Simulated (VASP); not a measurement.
# SnO in VASP: notebook, part 2 of 2

VASP 6.6.1. The steps go on from the part before.

### Step 3. Single point, PBE+D3(BJ) (layers slid over each other)

INCAR

```
PREC = Accurate ; ENCUT = 520
EDIFF = 1E-6 ; ISMEAR = 0
SIGMA = 0.05 ; LREAL = F
LASPH = T ; NELM = 120
ALGO = Normal ; ISIF = 2
LWAVE = F ; LCHARG = F
LDIPOL = T ; IDIPOL = 3
DIPOL = 0.5 0.5 0.399 ; GGA = PE
IVDW = 12 ; NBANDS = 50
GGA_COMPAT = F ; NELMDL = -8
```

KPOINTS

```
Automatic mesh
0
Gamma
  7 7 1
```

POSCAR

```
SnO
1.0
    3.8201715376      0.0000000000      0.0000000000
    0.0000000000      3.8201715376      0.0000000000
    0.0000000000      0.0000000000     22.2260699824
Sn O
4 4
Direct
    0.5000000000      0.0000000000      0.2024649434
    0.0000000000      0.5000000000      0.3087831091
    0.3750000000      0.8750000000      0.4896517918
    0.8750000000      0.3750000000      0.5959699575
    0.0000000000      0.0000000000      0.2556240262
    0.5000000000      0.5000000000      0.2556240262
    0.8750000000      0.8750000000      0.5428108746
    0.3750000000      0.3750000000      0.5428108746
```

Potentials or basis: VASP PAW PBE potentials, release 64 (Sn_d, O).

Launch:

```bash
cat potpaw_PBE.64/Sn_d/POTCAR potpaw_PBE.64/O/POTCAR > POTCAR
mpirun -np 1 vasp_std > vasp.out
```

OUTCAR:

```text
PREC = Accurate
   ENCUT = 520
   EDIFF = 1E-6
   ISMEAR = 0
   LREAL = F
   LASPH = T
   NELM = 120
   ISIF = 2
   GGA = PE
   IVDW = 12
   NELMDL = -8
 IVDW          = 12

 ion  position               nearest neighbor table
   1  0.500  0.000  0.202-   5 2.25   6 2.25   6 2.25   5 2.25   2 3.59   2 3.59   2 3.59   2 3.59

   2  0.000  0.500  0.309-   5 2.25   6 2.25   5 2.25   6 2.25   1 3.59   1 3.59   1 3.59   1 3.59

   3  0.375  0.875  0.490-   7 2.25   8 2.25   8 2.25   7 2.25   4 3.59   4 3.59   4 3.59   4 3.59

   4  0.875  0.375  0.596-   7 2.25   8 2.25   7 2.25   8 2.25   3 3.59   3 3.59   3 3.59   3 3.59

   5  0.000  0.000  0.256-   1 2.25   1 2.25   2 2.25   2 2.25
   6  0.500  0.500  0.256-   1 2.25   1 2.25   2 2.25   2 2.25
   7  0.875  0.875  0.543-   3 2.25   3 2.25   4 2.25   4 2.25
   8  0.375  0.375  0.543-   3 2.25   3 2.25   4 2.25   4 2.25

  LATTYP: Found a simple tetragonal cell.
 ALAT       =     3.8201715376
 C/A-ratio  =     5.8180816656

  Lattice vectors:

 A1 = (   3.8201715376,   0.0000000000,   0.0000000000)
 A2 = (   0.0000000000,   3.8201715376,   0.0000000000)
 A3 = (   0.0000000000,   0.0000000000,  22.2260699824)

Analysis of symmetry for initial positions (statically):
=====================================================================
 Subroutine PRICEL returns:
 Original cell was already a primitive cell.

 Routine SETGRP: Setting up the symmetry group for a
 simple tetragonal supercell.

 Subroutine GETGRP returns: Found  4 space group operations
 (whereof  1 operations were pure point group operations)
 out of a pool of 16 trial point group operations.

The static configuration has the point symmetry C_1 .
 The point group associated with its full space group is C_2h.

Analysis of symmetry for dynamics (positions and initial velocities):
=====================================================================
 Subroutine PRICEL returns:
 Original cell was already a primitive cell.

 Routine SETGRP: Setting up the symmetry group for a
 simple tetragonal supercell.

 Subroutine GETGRP returns: Found  4 space group operations
 (whereof  1 operations were pure point group operations)
 out of a pool of 16 trial point group operations.

The dynamic configuration has the point symmetry C_1 .
 The point group associated with its full space group is C_2h.

 Subroutine INISYM returns: Found  4 space group operations
 (whereof  1 operations are pure point group operations),
 and found     1 'primitive' translations

----------------------------------------------------------------------------------------

                                     Primitive cell

  volume of cell :     324.3608

  direct lattice vectors                    reciprocal lattice vectors
     3.820171538  0.000000000  0.000000000     0.261768350  0.000000000  0.000000000
     0.000000000  3.820171538  0.000000000     0.000000000  0.261768350  0.000000000
     0.000000000  0.000000000 22.226069982     0.000000000  0.000000000  0.044992210

  length of vectors
     3.820171538  3.820171538 22.226069982     0.261768350  0.261768350  0.044992210
[... 66 lines left out ...]
   k-points           NKPTS =     16   k-points in BZ     NKDIM =     16   number of bands    NBANDS=     50
   number of dos      NEDOS =    301   number of ions     NIONS =      8
   total plane-waves  NPLWV = 131712
   dimension x,y,z NGX =    28 NGY =   28 NGZ =  168
   dimension x,y,z NGXF=    56 NGYF=   56 NGZF=  336
   ions per type =               4   4
   NGX,Y,Z   is equivalent  to a cutoff of  12.19, 12.19, 12.57 a.u.
   NGXF,Y,Z  is equivalent  to a cutoff of  24.37, 24.37, 25.13 a.u.
 SYSTEM =  unknown system
   PREC   = accura    normal or accurate (medium, high low for compatibility)
   ISTART =      0    job   : 0-new  1-cont  2-samecut
   ICHARG =      2    charge: 1-file 2-atom 10-const
   ISPIN  =      1    spin polarized calculation?
   LNONCOLLINEAR =      F non collinear calculations
   LSORBIT =      F    spin-orbit coupling
   LASPH  =      T    aspherical Exc in radial PAW
   ENCUT  =  520.0 eV  38.22 Ry    6.18 a.u.   7.10  7.10 41.33*2*pi/ulx,y,z
   NELM   =    120;   NELMIN=  2; NELMDL= -8     # of ELM steps
   EDIFF  = 0.1E-05   stopping-criterion for ELM
   LREAL  =      F    real-space projection
   EDIFFG = 0.1E-04   stopping-criterion for IOM
   NSW    =      0    number of steps for IOM
   IBRION =     -1    ionic relax: 0-MD 1-quasi-New 2-CG
   NFREE  =      0    steps in history (QN), initial steepest desc. (CG)
   ISIF   =      2    stress and relaxation
   ISYM   =      2    0-nonsym 1-usesym 2-fastsym
   POTIM  = 0.5000    time-step for ionic-motion
   TEBEG  =    0.0;   TEEND  =   0.0 temperature during run
   PSTRESS=    0.0 pullay stress
   NELECT =      80.0000    total number of electrons
   NUPDOWN=      -1.0000    fix difference up-down
   EMIN   =  10.00;   EMAX   =-10.00  energy-range for DOS
   EFERMI =   0.00;   METHOD = LEGACY
   ISMEAR =     0;   SIGMA  =   0.05  broadening in eV -4-tet -1-fermi 0-gaus
   EFERMI_NEDOS =   21; number of points for ismear=-14 and -15
   IALGO  =     38    algorithm
   IMIX   =      4    mixing-type and parameters
     AMIX     =   0.40;   BMIX     =  1.00
     AMIX_MAG =   1.60;   BMIX_MAG =  1.00
  volume/ion in A,a.u.               =      40.55       273.61
  Fermi-wavevector in a.u.,A,eV,Ry     =   1.026665  1.940115 14.341094  1.054041
  Thomas-Fermi vector in A             =   2.160569
   LORBIT       =      0    0 simple, 1 ext, 2 COOP (PROOUT), +10 PAW based schemes
   GGA     = PE    functional components
   LHFCALC =     F    Hartree Fock is set to
   AEXX    =    0.0000 exact exchange contribution
   IVDW    =    12    specifies the selected vdW correction
   LEPSILON=     F    determine dielectric tensor
   LRPA    =     F    only Hartree local field effects (RPA)
 non-spin polarized calculation
 Gauss-broadening in eV      SIGMA  =   0.05
  energy-cutoff  :      520.00
  volume of cell :      324.36
 maximum number of plane-waves:      8769
   NGX = 15   NGY = 15   NGZ = 83

 dipolmoment           0.000000      0.000000      0.000020 electrons x Angstroem

 number of electron      79.9999971 magnetization

 dipolmoment           0.000000      0.000000     -0.000001 electrons x Angstroem

 Free energy of the ion-electron system (eV)
  ---------------------------------------------------
  ext. energy  EPLUGINS =         0.00000000
  ---------------------------------------------------
  free energy    TOTEN  =       -45.19574074 eV

  energy without entropy =      -45.19574074  energy(sigma->0) =      -45.19574074

 E-fermi :   0.0558     XC(G=0):  -5.3114

 val. band max:       -0.1920395842   @ k =  -0.1429   0.1429   0.0000
 cond. band min:       2.3368483811   @ k =   0.0000   0.0000   0.0000
 fundamental gap:      2.5288879653
 Fermi energy:         0.0558361451

 k-point     1 :       0.0000    0.0000    0.0000
  band No.  band energies     occupation
      1     -21.0634      2.00000
      2     -21.0633      2.00000
      3     -20.7030      2.00000
      4     -20.7029      2.00000
      5     -20.6651      2.00000
      6     -20.6650      2.00000
[... 837 lines left out ...]
     49       5.8746      0.00000
     50       6.2800      0.00000

------------------------ aborting loop because EDIFF is reached ----------------------------------------

 vacuum level on the upper side and lower side of the slab       (xc-potential included)        -0.198        -0.198

 Edisp (eV)   -1.25510

 E8    (eV) :    -0.5556

  FORCE on cell =-STRESS in cart. coord.  units (eV):
  Direction    XX          YY          ZZ          XY          YZ          ZX
  --------------------------------------------------------------------------------------
  -------------------------------------------------------------------------------------
  Total       0.14551     0.14551    -0.36863     0.01885     0.14015     0.14015
  in kB       0.71874     0.71874    -1.82084     0.09312     0.69229     0.69228
  external pressure =       -0.13 kB  Pullay stress =        0.00 kB

 VOLUME and BASIS-vectors are now :
 -----------------------------------------------------------------------------
  energy-cutoff  :      520.00
  volume of cell :      324.36
      direct lattice vectors                 reciprocal lattice vectors
     3.820171538  0.000000000  0.000000000     0.261768350  0.000000000  0.000000000
     0.000000000  3.820171538  0.000000000     0.000000000  0.261768350  0.000000000
     0.000000000  0.000000000 22.226069982     0.000000000  0.000000000  0.044992210

 POSITION                                       TOTAL-FORCE (eV/Angst)
 -----------------------------------------------------------------------------------
      1.91009      0.00000      4.50000        -0.002818     -0.002818     -0.076059
      0.00000      1.91009      6.86303        -0.012316     -0.012316      0.175081
      1.43256      3.34265     10.88303         0.012316      0.012316     -0.175081
      3.34265      1.43256     13.24607         0.002818      0.002818      0.076059
      0.00000      0.00000      5.68152         0.005614     -0.015946      0.013803
      1.91009      1.91009      5.68152        -0.015946      0.005614      0.013803
      3.34265      3.34265     12.06455         0.015946     -0.005614     -0.013803
      1.43256      1.43256     12.06455        -0.005614      0.015946     -0.013803
 -----------------------------------------------------------------------------------
    total drift:                               -0.000000     -0.000000     -0.000027

  FREE ENERGIE OF THE ION-ELECTRON SYSTEM (eV)
  ---------------------------------------------------
  free  energy   TOTEN  =       -46.4508416291 eV

  energy  without entropy=      -46.4508416291  energy(sigma->0) =      -46.45084163

 vacuum level on the upper side and lower side of the slab         4.763         4.764
```

Run time: 7.3 min. Hardware: 1 thread of Oxide Virtual Turin-like, shared host; peak memory 0.42 GiB.

What came out:

| Item | Value |
| --- | --- |
| Free energy | -46.4508 eV |
| Largest force | 0.176 eV/Å |
| Band gap on the k mesh | 2.53 eV (least direct gap 2.55 eV) |
| Dispersion energy per atom | -0.157 eV |

Forces in eV/Å, atoms in the order of the input:
```
Sn  -0.003 -0.003 -0.076
Sn  -0.012 -0.012  0.175
Sn   0.012  0.012 -0.175
Sn   0.003  0.003  0.076
O    0.006 -0.016  0.014
O   -0.016  0.006  0.014
O    0.016 -0.006 -0.014
O   -0.006  0.016 -0.014
```

Caveat: the cell differs from its parent crystal (layers slid over each other); spin-orbit coupling is left out, which moves the levels of the heavy elements.
